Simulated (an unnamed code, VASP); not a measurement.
## GaN: VASP beside the unnamed code

File INCAR:

```
SYSTEM = GaN
PREC     = Accurate       ! precision mode
ENCUT    = 520            ! plane-wave cutoff, eV
EDIFF    = 1E-6           ! SCF threshold, eV
ISMEAR   = 0              ! smearing method
SIGMA    = 0.1            ! smearing width, eV
LREAL    = .FALSE.        ! projectors in reciprocal space
LASPH    = .TRUE.         ! aspherical terms in the spheres
NELM     = 100            ! most SCF steps
ALGO     = Normal         ! electronic algorithm
ISIF     = 2              ! what is computed and relaxed
LWAVE    = .FALSE.        ! write WAVECAR
LCHARG   = .FALSE.        ! write CHGCAR
LDIPOL   = .TRUE.       
IDIPOL   = 3            
DIPOL    = 0.5 0.5 0.647
GGA      = PS             ! functional
NBANDS   = 46             ! bands
```

The input KPOINTS:

```
Automatic mesh
0
G
  12 12 1
  0 0 0
```

File POSCAR:

```
GaN
1.0
    3.2062346808      0.0000000000      0.0000000000
   -1.6031173404      2.7766806841      0.0000000000
    0.0000000000      0.0000000000     33.3519125844
N Ga
4 4
Direct
    0.5106757841      0.4893242159      0.5187909630
    0.1708566040      0.8291433960      0.5985226589
    0.5044436231      0.4955563769      0.6760083529
    0.1709141349      0.8290858651      0.7543602288
    0.1880682697      0.8119317303      0.5400575827
    0.5046423981      0.4953576019      0.6174662413
    0.1711213322      0.8288786678      0.6951276313
    0.5042181784      0.4957818216      0.7741539677
```

Input for the unnamed code:

```yaml
crystal:
  lattice:
    - [3.2062346808, 0.0, 0.0]
    - [-1.6031173404, 2.7766806841, 0.0]
    - [0.0, 0.0, 33.3519125844]
  atoms:
    - { symbol: "N", position: [0.5106757841, 0.4893242159, 0.518790963] }
    - { symbol: Ga, position: [0.1880682697, 0.8119317303, 0.5400575827] }
    - { symbol: "N", position: [0.170856604, 0.829143396, 0.5985226589] }
    - { symbol: Ga, position: [0.5046423981, 0.4953576019, 0.6174662413] }
    - { symbol: "N", position: [0.5044436231, 0.4955563769, 0.6760083529] }
    - { symbol: Ga, position: [0.1711213322, 0.8288786678, 0.6951276313] }
    - { symbol: "N", position: [0.1709141349, 0.8290858651, 0.7543602288] }
    - { symbol: Ga, position: [0.5042181784, 0.4957818216, 0.7741539677] }
basis:
  ecutwfc: 420
kpoints:
  mp_grid: { grid: [12, 12, 1] }
hamiltonian:
  xc: pbesol
scf:
  occupations: { method: gaussian, width: 0.1 }
output:
  forces: true
  stress: true
  eigenvalues: true
  write_density: true
  write_potential: true
  elf: true
  volumetric_format: npy
efield:
  axis: 3
  dipole_correction: true
  ramp_width: 0.04
```

Alike in both runs: task single point; functional PBEsol; k mesh 12 × 12 × 1; occupations gaussian, width 0.1 eV; no spin polarisation.

|  | VASP | unnamed code |
| --- | --- | --- |
| version | VASP 6.6.1 | unnamed code |
| potentials or method | VASP PAW PBE potentials, release 64 (N, Ga_d) | scalar-relativistic, plane waves, PAW |
| plane-wave cutoff (eV) | 520 | 420 |
| valence electrons in the cell | 72 | 72 |

|  | VASP | unnamed code | unnamed code less VASP |
| --- | --- | --- | --- |
| gap on the k mesh at the Fermi level (eV) | none | none | - |
| rms of the force components (eV/Å) | 0.745 | 0.744 | -0.0008 |

VASP's potentials were made for PBE, not for PBEsol. A gap of «none» marks a metal or a gap that the smearing closes. With one functional, cell and mesh, what is left measures potentials, basis and numerics. The unnamed code's warnings: xc potential rough in thin density.

Time and hardware:

|  | VASP | unnamed code |
| --- | --- | --- |
| wall time | not given | 19 s |
| run on | 1 core | 4 threads |
| processor | Intel Xeon 6975P-C (Granite Rapids) | Intel Xeon Platinum 8124M (Skylake/Cascade Lake) |
| launch command | `mpirun -np 1 vasp_std > vasp.out` | `dft run input.yaml --threads 4 --pin off --max-ram 10240MiB --backend cpu --events-out ev --progress --plain --runs-dir out` |

Each run was timed once on a shared host, so it is rough. A run may also have computed things that aren't shown. The unnamed code was a development build. These times show the scale of the cost.
